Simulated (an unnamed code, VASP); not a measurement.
## One calculation of Si3N4, two programs

```
Si N
1.0
     4.12532    0.00000    0.00000
     0.00000    4.12532    0.00000
     0.00000    0.00000    4.12532
Si N
3 4
Direct
  0.50000 0.50000 0.00000
  0.00000 0.50000 0.50000
  0.50000 0.00000 0.50000
  0.50000 0.50000 0.50000
  0.50000 0.00000 0.00000
  0.00000 0.50000 0.00000
  0.00000 0.00000 0.50000
```

Change from the starting cell: species swapped into the W3N4 type (Pm-3m, No. 221).

Alike in both runs: task relaxation of cell and atoms; functional PBE; k mesh 4 × 4 × 4; occupations gaussian, width 0.1 eV; no spin polarisation.

|  | VASP | unnamed code |
| --- | --- | --- |
| version | VASP 6.6.1 | unnamed code |
| potentials or method | VASP PAW PBE potentials, release 64 (Si, N), cutoff 600 eV | scalar-relativistic, plane waves, PAW |
| valence electrons in the cell | 32 | 32 |

VASP gave:

```
gap on the k mesh at the Fermi level, each at its own relaxed structure (eV) : none
relaxed volume (Å³/atom)                                                     : 7.98
relaxed cell length with the largest relative difference (Å)                 : 3.823
```

Estimate the unnamed code's values.

gap on the k mesh at the Fermi level, each at its own relaxed structure (eV): none; relaxed volume (Å³/atom): 7.99; relaxed cell length with the largest relative difference (Å): 3.824.

A gap of «none» marks a metal or a gap that the smearing closes.

The k mesh is coarse, so the values compare programs but aren't converged. Noted on VASP's run: the volume moved by over 15 %.

Cost of the runs:

|  | VASP | unnamed code |
| --- | --- | --- |
| wall time | not given | 5.6 s |
| run on | 1 core | 1 thread |
| processor | Intel Xeon 6975P-C (Granite Rapids) | Intel Xeon 6975P-C (Granite Rapids) |
| launch command | `mpirun -np 1 vasp_std > vasp.out` | `dft run input.yaml --threads 1 --pin off --max-ram 2560MiB --backend cpu --events-out ev --progress --plain --runs-dir out` |

Each time is that of a single run on a host shared with other jobs, which can slow it. The unnamed code's time covers its whole relaxation, of 8 steps. The unnamed code was a development build. These times show the scale of the cost.
